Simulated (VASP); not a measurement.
# Ti2B2Os (P-6m2) in VASP: single point with PBE

Aim: the single point of Ti2B2Os with PBE.

Everything below comes from runs of VASP 6.6.1. Logs are shortened: lines on timing, memory, paths and dates and some standing lists are left out, and cuts for length are marked.

## (1) The cell of the first run

The structure is hexagonal, space group P-6m2 (No. 187). The conventional cell has a = 3.982 Å, b = 3.982 Å, c = 4.725 Å, α = 90.00°, β = 90.00°, γ = 120.00°. Within 3.0 Å of Ti (site symmetry -6m2) lie 3 Os at 2.30 Å and 2 Ti at 2.36 Å and 6 B at 2.71 Å. Ti (site symmetry -6m2) has 2 Ti at 2.36 Å and 6 B at 2.48 Å within 3.1 Å. Within 2.5 Å of B (site symmetry 3m) lie 1 B at 1.84 Å and 3 Ti at 2.48 Å. Within 3.0 Å of Os (site symmetry -6m2) lie 3 Ti at 2.30 Å and 6 B at 2.71 Å.

The cell was generated, and may not be a known phase.

## (2) Single point, PBE

The input, INCAR:

```
SYSTEM = Ti2B2Os
ALGO = Normal
EDIFF = 1E-6
ENCUT = 560
GGA = PE
GGA_COMPAT = .False.
ISIF = 2
ISMEAR = 0
LASPH = .True.
LCHARG = .False.
LREAL = .False.
LWAVE = .False.
NBANDS = 31
NELM = 120
PREC = Accurate
SIGMA = 0.1
```

The input, KPOINTS:

```
k-points
0
Gamma
  12 12 8
  0 0 0
```

The input, POSCAR:

```
Ti2B2Os
1.0
    3.9824651126      0.0000000000      0.0000000000
   -1.9912325563      3.4489159572      0.0000000000
    0.0000000000      0.0000000000      4.7251430691
Ti B Os
2 2 1
Direct
    0.6666666667      0.3333333333      0.0000000000
    0.6666666667      0.3333333333      0.5000000000
    0.0000000000      0.0000000000      0.3050017930
    0.0000000000      0.0000000000      0.6949982070
    0.3333333333      0.6666666667      0.0000000000
```

Potentials or basis: VASP PAW PBE potentials, release 64 (Ti_sv, B, Os_sv_GW).

Launch:

```console
$ cat potpaw_PBE.64/Ti_sv/POTCAR potpaw_PBE.64/B/POTCAR potpaw_PBE.64/Os_sv_GW/POTCAR > POTCAR
$ mpirun -np 1 vasp_std > vasp.out
```

OUTCAR:

```text
SYSTEM = Ti2B2Os
   EDIFF = 1E-6
   ENCUT = 560
   GGA = PE
   ISIF = 2
   ISMEAR = 0
   LASPH = .True.
   LREAL = .False.
   NELM = 120
   PREC = Accurate

 ion  position               nearest neighbor table
   1  0.667  0.333  0.000-   5 2.30   5 2.30   5 2.30   2 2.36   2 2.36
   2  0.667  0.333  0.500-   1 2.36   1 2.36   4 2.48   3 2.48   3 2.48   4 2.48   3 2.48   4 2.48

   3  0.000  0.000  0.305-   4 1.84   2 2.48   2 2.48   2 2.48   5 2.71   5 2.71   5 2.71
   4  0.000  0.000  0.695-   3 1.84   2 2.48   2 2.48   2 2.48   5 2.71   5 2.71   5 2.71
   5  0.333  0.667  0.000-   1 2.30   1 2.30   1 2.30   4 2.71   3 2.71   4 2.71   3 2.71   4 2.71
                             3 2.71

  LATTYP: Found a hexagonal cell.
 ALAT       =     3.9824651126
 C/A-ratio  =     1.1864869962

  Lattice vectors:

 A1 = (   3.9824651126,   0.0000000000,   0.0000000000)
 A2 = (  -1.9912325563,   3.4489159572,   0.0000000000)
 A3 = (   0.0000000000,   0.0000000000,   4.7251430691)

Analysis of symmetry for initial positions (statically):
=====================================================================
 Subroutine PRICEL returns:
 Original cell was already a primitive cell.

 Routine SETGRP: Setting up the symmetry group for a
 hexagonal supercell.

 Subroutine GETGRP returns: Found 12 space group operations
 (whereof 12 operations were pure point group operations)
 out of a pool of 24 trial point group operations.

The static configuration has the point symmetry D_3h.

Analysis of symmetry for dynamics (positions and initial velocities):
=====================================================================
 Subroutine PRICEL returns:
 Original cell was already a primitive cell.

 Routine SETGRP: Setting up the symmetry group for a
 hexagonal supercell.

 Subroutine GETGRP returns: Found 12 space group operations
 (whereof 12 operations were pure point group operations)
 out of a pool of 24 trial point group operations.

The dynamic configuration has the point symmetry D_3h.

 Subroutine INISYM returns: Found 12 space group operations
 (whereof 12 operations are pure point group operations),
 and found     1 'primitive' translations

----------------------------------------------------------------------------------------
[... 91 lines left out ...]
   ISTART =      0    job   : 0-new  1-cont  2-samecut
   ICHARG =      2    charge: 1-file 2-atom 10-const
   ISPIN  =      1    spin polarized calculation?
   LNONCOLLINEAR =      F non collinear calculations
   LSORBIT =      F    spin-orbit coupling
   LASPH  =      T    aspherical Exc in radial PAW
   ENCUT  =  560.0 eV  41.16 Ry    6.42 a.u.   7.68  7.68  9.12*2*pi/ulx,y,z
   NELM   =    120;   NELMIN=  2; NELMDL= -5     # of ELM steps
   EDIFF  = 0.1E-05   stopping-criterion for ELM
   LREAL  =      F    real-space projection
   EDIFFG = 0.1E-04   stopping-criterion for IOM
   NSW    =      0    number of steps for IOM
   IBRION =     -1    ionic relax: 0-MD 1-quasi-New 2-CG
   NFREE  =      0    steps in history (QN), initial steepest desc. (CG)
   ISIF   =      2    stress and relaxation
   ISYM   =      2    0-nonsym 1-usesym 2-fastsym
   POTIM  = 0.5000    time-step for ionic-motion
   TEBEG  =    0.0;   TEEND  =   0.0 temperature during run
   PSTRESS=    0.0 pullay stress
   NELECT =      46.0000    total number of electrons
   NUPDOWN=      -1.0000    fix difference up-down
   EMIN   =  10.00;   EMAX   =-10.00  energy-range for DOS
   EFERMI =   0.00;   METHOD = LEGACY
   ISMEAR =     0;   SIGMA  =   0.10  broadening in eV -4-tet -1-fermi 0-gaus
   EFERMI_NEDOS =   21; number of points for ismear=-14 and -15
   IALGO  =     38    algorithm
   IMIX   =      4    mixing-type and parameters
     AMIX     =   0.40;   BMIX     =  1.00
     AMIX_MAG =   1.60;   BMIX_MAG =  1.00
  volume/ion in A,a.u.               =      12.98        87.59
  Fermi-wavevector in a.u.,A,eV,Ry     =   1.459635  2.758310 28.987678  2.130534
  Thomas-Fermi vector in A             =   2.576179
   LORBIT       =      0    0 simple, 1 ext, 2 COOP (PROOUT), +10 PAW based schemes
   GGA     = PE    functional components
   LHFCALC =     F    Hartree Fock is set to
   AEXX    =    0.0000 exact exchange contribution
   IVDW    =     0    specifies the selected vdW correction
   LEPSILON=     F    determine dielectric tensor
   LRPA    =     F    only Hartree local field effects (RPA)
 non-spin polarized calculation
 Gauss-broadening in eV      SIGMA  =   0.10
  energy-cutoff  :      560.00
  volume of cell :       64.90
 maximum number of plane-waves:      2010
 NGX is ok and might be reduce to    32

 number of electron      45.9999991 magnetization

 Free energy of the ion-electron system (eV)
  ---------------------------------------------------
  ext. energy  EPLUGINS =         0.00000000
  ---------------------------------------------------
  free energy    TOTEN  =       -39.04464894 eV

  energy without entropy =      -39.02920700  energy(sigma->0) =      -39.03692797

 E-fermi :   8.5938     XC(G=0): -12.0767

 val. band max:        8.5827782178   @ k =   0.0833   0.0833   0.2500
 cond. band min:       8.6002758898   @ k =   0.0833  -0.0000   0.5000
 fundamental gap:      0.0174976720
 Fermi energy:         8.5938187457

 k-point     1 :       0.0000    0.0000    0.0000
  band No.  band energies     occupation
      1     -77.3227      2.00000
      2     -48.3555      2.00000
      3     -47.3922      2.00000
      4     -36.8216      2.00000
      5     -36.8216      2.00000
      6     -36.7991      2.00000
[... 805 lines left out ...]
     30      12.0521      0.00000
     31      12.3436      0.00000

 [... further k-points ...]
[... 5 lines left out ...]
  --------------------------------------------------------------------------------------
  -------------------------------------------------------------------------------------
  Total       -0.0651098     -0.0651098     -0.1367694     -0.0000000      0.0000000      0.0000000
  in kB       -1.6073386     -1.6073386     -3.3763704     -0.0000000      0.0000000      0.0000000
  external PRESSURE =      -2.1970159 kB  Pullay stress =       0.0000000 kB

 VOLUME and BASIS-vectors are now :
 -----------------------------------------------------------------------------
  energy-cutoff  :      560.00
  volume of cell :       64.90
      direct lattice vectors                 reciprocal lattice vectors
     3.982465113  0.000000000  0.000000000     0.251100756  0.144973089  0.000000000
    -1.991232556  3.448915957  0.000000000     0.000000000  0.289946178  0.000000000
     0.000000000  0.000000000  4.725143069     0.000000000  0.000000000  0.211633804

 POSITION                                       TOTAL-FORCE (eV/Angst)
 -----------------------------------------------------------------------------------
      1.99123      1.14964      0.00000         0.000000     -0.000000      0.000000
      1.99123      1.14964      2.36257        -0.000000      0.000000      0.000000
      0.00000      0.00000      1.44118        -0.000000      0.000000     -0.000281
      0.00000      0.00000      3.28397        -0.000000      0.000000      0.000281
     -0.00000      2.29928      0.00000         0.000000      0.000000      0.000000
 -----------------------------------------------------------------------------------
    total drift:                                0.000000     -0.000000     -0.000000

  FREE ENERGIE OF THE ION-ELECTRON SYSTEM (eV)
  ---------------------------------------------------
  free  energy   TOTEN  =       -39.0446489435 eV

  energy  without entropy=      -39.0292070022  energy(sigma->0) =      -39.03692797
```

Run time: 4 min. Hardware: 1 thread of Intel Xeon Platinum 8259CL at 2.50GHz (Skylake/Cascade Lake), shared host; peak memory 0.35 GiB.

Results:

```
Free energy            : -39.0446 eV
Pressure               : -0.2 GPa
Band gap on the k mesh : zero (bands 23 and 24 overlap by 1.38 eV)
```

Stress tensor (GPa, compression positive):
```
-0.16  0.00  0.00
 0.00 -0.16  0.00
 0.00  0.00 -0.34
```

Levels at points of the mesh, in eV from the Fermi level:
```tsv
k point	band 21	band 22	band 23	band 24	band 25	band 26
(0.00, 0.00, 0.00)	-1.04	-1.04	-0.90	-0.90	-0.37	1.36
(0.50, 0.00, 0.00)	-2.06	-1.27	-1.26	1.05	1.05	1.50
(0.00, 0.00, 0.50)	-1.66	-0.76	0.34	0.34	0.88	0.88
(0.50, 0.00, 0.50)	-1.74	-1.10	0.11	1.05	1.10	1.24
```

Caveat: spin-orbit coupling is left out, which moves the levels of the heavy elements.
